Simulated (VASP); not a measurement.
# C (Fd-3m) in VASP: a series of runs

The runs below take C through single point, with PBE.

Program: VASP 6.6.1. These are calculated values, not measurements. Logs are shortened: lines on timing, memory, paths and dates and some standing lists are left out, and cuts for length are marked.

## Step 1: The cell of the first run

The structure is cubic, space group Fd-3m (No. 227). Conventional cell: a = 3.535 Å, b = 3.535 Å, c = 3.535 Å, α = 90.00°, β = 90.00°, γ = 90.00°. C (site symmetry -43m) has 4 C at 1.53 Å within 2.0 Å.

## Step 2: Single point, PBE (volume scaled by 0.97)

Contents of INCAR:

```
SYSTEM = C
ALGO = Normal ; EDIFF = 1E-7
ENCUT = 520 ; GGA = PE
ISIF = 2 ; ISMEAR = -1
LASPH = .True. ; LCHARG = .False.
LREAL = .False. ; LWAVE = .False.
NBANDS = 11 ; NELM = 100
PREC = Accurate ; SIGMA = 0.05
```

Contents of KPOINTS:

```
k-points
0
Gamma
  13 13 13
  0 0 0
```

Contents of POSCAR:

```
C
1.0
    0.0000000000      1.7677441189      1.7677441189
    1.7677441189      0.0000000000      1.7677441189
    1.7677441189      1.7677441189      0.0000000000
C
2
Direct
    0.0000000000      0.0000000000      0.0000000000
    0.2500000000      0.2500000000      0.2500000000
```

Potentials or basis: VASP PAW PBE potentials, release 64 (C).

The run is started by

```bash
cat potpaw_PBE.64/C/POTCAR > POTCAR
mpirun -np 1 vasp_std > vasp.out
```

OUTCAR:

```text
SYSTEM = C
   EDIFF = 1E-7
   ENCUT = 520
   GGA = PE
   ISIF = 2
   ISMEAR = -1
   LASPH = .True.
   LREAL = .False.
   NELM = 100
   PREC = Accurate

 ion  position               nearest neighbor table
   1  0.000  0.000  0.000-   2 1.53   2 1.53   2 1.53   2 1.53
   2  0.250  0.250  0.250-   1 1.53   1 1.53   1 1.53   1 1.53

  LATTYP: Found a face centered cubic cell.
 ALAT       =     3.5354882378

  Lattice vectors:

 A1 = (   0.0000000000,   1.7677441189,   1.7677441189)
 A2 = (   1.7677441189,   0.0000000000,   1.7677441189)
 A3 = (   1.7677441189,   1.7677441189,   0.0000000000)

Analysis of symmetry for initial positions (statically):
=====================================================================
 Subroutine PRICEL returns:
 Original cell was already a primitive cell.

 Routine SETGRP: Setting up the symmetry group for a
 face centered cubic supercell.

 Subroutine GETGRP returns: Found 48 space group operations
 (whereof 24 operations were pure point group operations)
 out of a pool of 48 trial point group operations.

The static configuration has the point symmetry T_d .
 The point group associated with its full space group is O_h .

Analysis of symmetry for dynamics (positions and initial velocities):
=====================================================================
 Subroutine PRICEL returns:
 Original cell was already a primitive cell.

 Routine SETGRP: Setting up the symmetry group for a
 face centered cubic supercell.

 Subroutine GETGRP returns: Found 48 space group operations
 (whereof 24 operations were pure point group operations)
 out of a pool of 48 trial point group operations.

The dynamic configuration has the point symmetry T_d .
 The point group associated with its full space group is O_h .

 Subroutine INISYM returns: Found 48 space group operations
 (whereof 24 operations are pure point group operations),
 and found     1 'primitive' translations

----------------------------------------------------------------------------------------

                                     Primitive cell

  volume of cell :      11.0481

  direct lattice vectors                    reciprocal lattice vectors
     0.000000000  1.767744119  1.767744119    -0.282846366  0.282846366  0.282846366
     1.767744119  0.000000000  1.767744119     0.282846366 -0.282846366  0.282846366
     1.767744119  1.767744119  0.000000000     0.282846366  0.282846366 -0.282846366

  length of vectors
     2.499967708  2.499967708  2.499967708     0.489904277  0.489904277  0.489904277

  position of ions in fractional coordinates (direct lattice)
     0.000000000  0.000000000  0.000000000
[... 83 lines left out ...]
   NFREE  =      0    steps in history (QN), initial steepest desc. (CG)
   ISIF   =      2    stress and relaxation
   ISYM   =      2    0-nonsym 1-usesym 2-fastsym
   POTIM  = 0.5000    time-step for ionic-motion
   TEBEG  =    0.0;   TEEND  =   0.0 temperature during run
   PSTRESS=    0.0 pullay stress
   NELECT =       8.0000    total number of electrons
   NUPDOWN=      -1.0000    fix difference up-down
   EMIN   =  10.00;   EMAX   =-10.00  energy-range for DOS
   EFERMI =   0.00;   METHOD = LEGACY
   ISMEAR =    -1;   SIGMA  =   0.05  broadening in eV -4-tet -1-fermi 0-gaus
   EFERMI_NEDOS =   21; number of points for ismear=-14 and -15
   IALGO  =     38    algorithm
   IMIX   =      4    mixing-type and parameters
     AMIX     =   0.40;   BMIX     =  1.00
     AMIX_MAG =   1.60;   BMIX_MAG =  1.00
  volume/ion in A,a.u.               =       5.52        37.28
  Fermi-wavevector in a.u.,A,eV,Ry     =   1.470084  2.778056 29.404182  2.161146
  Thomas-Fermi vector in A             =   2.585383
   LORBIT       =      0    0 simple, 1 ext, 2 COOP (PROOUT), +10 PAW based schemes
   GGA     = PE    functional components
   LHFCALC =     F    Hartree Fock is set to
   AEXX    =    0.0000 exact exchange contribution
   IVDW    =     0    specifies the selected vdW correction
   LEPSILON=     F    determine dielectric tensor
   LRPA    =     F    only Hartree local field effects (RPA)
 non-spin polarized calculation
  energy-cutoff  :      520.00
  volume of cell :       11.05
 maximum number of plane-waves:       307
   NGX =  9   NGY =  9   NGZ =  9

 number of electron       7.9999999 magnetization

 Free energy of the ion-electron system (eV)
  ---------------------------------------------------
  ext. energy  EPLUGINS =         0.00000000
  ---------------------------------------------------
  free energy    TOTEN  =       -18.16917149 eV

  energy without entropy =      -18.16917149  energy(sigma->0) =      -18.16917149

 E-fermi :  11.0285     XC(G=0): -13.3839

 val. band max:       10.1157781400   @ k =   0.0000   0.0000   0.0000
 cond. band min:      14.3151220570   @ k =   0.3846   0.3846   0.0000
 fundamental gap:      4.1993439170
 Fermi energy:        11.0285002665

 k-point     1 :       0.0000    0.0000    0.0000
  band No.  band energies     occupation
      1     -11.7198      2.00000
      2      10.1158      2.00000
      3      10.1158      2.00000
      4      10.1158      2.00000
      5      15.7785      0.00000
      6      15.7785      0.00000
      7      15.7785      0.00000
      8      24.0582      0.00000
      9      29.7511      0.00000
     10      36.9422      0.00000
     11      36.9422      0.00000
[... 309 lines left out ...]
 k-point    24 :       0.4615    0.1538    0.0000
  band No.  band energies     occupation
      1      -6.6018      2.00000
      2      -1.3391      2.00000
      3       5.5989      2.00000
      4       6.1123      2.00000
      5      17.3012      0.00000
      6      20.8822      0.00000
      7      21.3435      0.00000
      8      24.2882      0.00000
      9      31.0476      0.00000
     10      33.8923      0.00000
     11      37.5712      0.00000

 [... further k-points ...]
[... 5 lines left out ...]
  --------------------------------------------------------------------------------------
  -------------------------------------------------------------------------------------
  Total        1.0169529      1.0169529      1.0169529     -0.0000000     -0.0000000     -0.0000000
  in kB      147.4766363    147.4766363    147.4766363     -0.0000000     -0.0000000     -0.0000000
  external PRESSURE =     147.4766363 kB  Pullay stress =       0.0000000 kB

 VOLUME and BASIS-vectors are now :
 -----------------------------------------------------------------------------
  energy-cutoff  :      520.00
  volume of cell :       11.05
      direct lattice vectors                 reciprocal lattice vectors
     0.000000000  1.767744119  1.767744119    -0.282846366  0.282846366  0.282846366
     1.767744119  0.000000000  1.767744119     0.282846366 -0.282846366  0.282846366
     1.767744119  1.767744119  0.000000000     0.282846366  0.282846366 -0.282846366

 POSITION                                       TOTAL-FORCE (eV/Angst)
 -----------------------------------------------------------------------------------
      0.00000      0.00000      0.00000        -0.000000     -0.000000     -0.000000
      0.88387      0.88387      0.88387         0.000000      0.000000      0.000000
 -----------------------------------------------------------------------------------
    total drift:                                0.000000      0.000000      0.000000

  FREE ENERGIE OF THE ION-ELECTRON SYSTEM (eV)
  ---------------------------------------------------
  free  energy   TOTEN  =       -18.1691714896 eV

  energy  without entropy=      -18.1691714896  energy(sigma->0) =      -18.16917149
```

OSZICAR:

```text
N       E                     dE             d eps       ncg     rms          rms(c)
DAV:   1     0.648474893924E+00    0.64847E+00   -0.48359E+03  1888   0.721E+02
DAV:   2    -0.184699582272E+02   -0.19118E+02   -0.18205E+02  2470   0.124E+02
DAV:   3    -0.188598323198E+02   -0.38987E+00   -0.38879E+00  2181   0.137E+01
DAV:   4    -0.188604543434E+02   -0.62202E-03   -0.62201E-03  1985   0.676E-01
DAV:   5    -0.188604550410E+02   -0.69763E-06   -0.69761E-06  2139   0.215E-02    0.575E+00
DAV:   6    -0.183417091880E+02    0.51875E+00   -0.27087E-01  1887   0.369E+00    0.344E+00
DAV:   7    -0.181672279856E+02    0.17448E+00   -0.32908E-01  2010   0.411E+00    0.802E-01
DAV:   8    -0.181691122385E+02   -0.18843E-02   -0.90562E-03  1944   0.717E-01    0.445E-02
DAV:   9    -0.181691506537E+02   -0.38415E-04   -0.61564E-05  2191   0.632E-02    0.251E-02
DAV:  10    -0.181691714030E+02   -0.20749E-04   -0.15126E-05  1977   0.345E-02    0.538E-03
DAV:  11    -0.181691714896E+02   -0.86677E-07   -0.25558E-07  2290   0.460E-03
   1 F= -.18169171E+02 E0= -.18169171E+02  d E =-.323116E-10
```

Wall time 6.4 s (1 thread of Intel Xeon 6975P-C, shared host); peak memory 0.12 GiB.

What came out:

```
Free energy            : -18.1692 eV
Pressure               : 14.7 GPa
Band gap on the k mesh : 4.20 eV, indirect (least direct gap 5.66 eV)
```

Caveat: the cell differs from its parent crystal (volume scaled by 0.97).

## Step 3: Single point, PBE

This run uses another cell than the first one, of 5.69 Å³/atom, 1.031 times its volume.

Contents of INCAR:

```
PREC = Accurate
ENCUT = 520
EDIFF = 1E-7
ISMEAR = -1
SIGMA = 0.05
LREAL = F
LASPH = T
NELM = 100
ALGO = Normal
ISIF = 2
LWAVE = F
LCHARG = F
GGA = PE
NBANDS = 11
```

Contents of KPOINTS:

```
Automatic mesh
0
Gamma
  13 13 13
```

Contents of POSCAR:

```
C
1.0
    0.0000000000      1.7857835701      1.7857835701
    1.7857835701      0.0000000000      1.7857835701
    1.7857835701      1.7857835701      0.0000000000
C
2
Direct
    0.0000000000      0.0000000000      0.0000000000
    0.2500000000      0.2500000000      0.2500000000
```

Potentials or basis: VASP PAW PBE potentials, release 64 (C).

The run is started by

```bash
cat potpaw_PBE.64/C/POTCAR > POTCAR
mpirun -np 1 vasp_std > vasp.out
```

It took 6.2 s on 1 thread of Intel Xeon 6975P-C, shared host; peak memory 0.12 GiB.

The run converged. Its results:

```
Free energy            : -18.1858 eV
Pressure               : 0.7 GPa
Band gap on the k mesh : 4.13 eV, indirect (least direct gap 5.58 eV)
```

Levels at points of the mesh, in eV from the valence-band top:
```
           k point  band 2  band 3  band 4  band 5  band 6  band 7
(0.00, 0.00, 0.00)    0.00    0.00    0.00    5.58    5.58    5.58
```

A k mesh can miss the band edges. PBE gaps usually lie below the measured ones, often by a third to a half.

## Step 4: Single point, PBE (volume scaled by 1.03)

Contents of INCAR:

```
ALGO = Normal
EDIFF = 1E-7
ENCUT = 520
GGA = PE
ISIF = 2
ISMEAR = -1
LASPH = True
LCHARG = False
LREAL = False
LWAVE = False
NBANDS = 11
NELM = 100
PREC = Accurate
SIGMA = 0.05
```

Contents of KPOINTS:

```
k-points
0
Gamma
  13 13 13
```

Contents of POSCAR:

```
C
1.0
    0.0000000000      1.8034657455      1.8034657455
    1.8034657455      0.0000000000      1.8034657455
    1.8034657455      1.8034657455      0.0000000000
C
2
Direct
    0.0000000000      0.0000000000      0.0000000000
    0.2500000000      0.2500000000      0.2500000000
```

The run is started by

```bash
cat potpaw_PBE.64/C/POTCAR > POTCAR
mpirun -np 1 vasp_std > vasp.out
```

Run time: 6.6 s. Hardware: 1 thread of Intel Xeon 6975P-C, shared host; peak memory 0.12 GiB.

The run converged. Its results:

| Item | Value |
| --- | --- |
| Free energy | -18.1743 eV |
| Pressure | -11.6 GPa |
| Band gap on the k mesh | 4.07 eV, indirect (least direct gap 5.50 eV) |

Levels at points of the mesh, in eV from the valence-band top:
| k point | band 1 | band 2 | band 3 | band 4 | band 5 | band 6 | band 7 | band 8 |
| --- | --- | --- | --- | --- | --- | --- | --- | --- |
| (0.00, 0.00, 0.00) | -21.03 | 0.00 | 0.00 | 0.00 | 5.50 | 5.50 | 5.50 | 12.57 |

Caveat: the cell differs from its parent crystal (volume scaled by 1.03). A k mesh can miss the band edges.

## Step 5: The runs side by side

| cell | gap on the mesh (eV) | pressure (GPa) |
| --- | --- | --- |
| a = 2.500 Å, angles 60.0°, 2 atoms | 4.20 | 14.7 |
| a = 2.525 Å, angles 60.0°, 2 atoms | 4.13 | 0.7 |
| a = 2.550 Å, angles 60.0°, 2 atoms | 4.07 | -11.6 |

Alike in all rows: task single point; level PBE; potentials or basis VASP PAW PBE potentials, release 64 (C); no spin polarisation; k mesh 13 × 13 × 13; cutoff (eV) 520; smearing fermi-dirac 0.05 eV.

Total energies depend on the potentials used, so only differences within one code and one set of settings carry meaning.
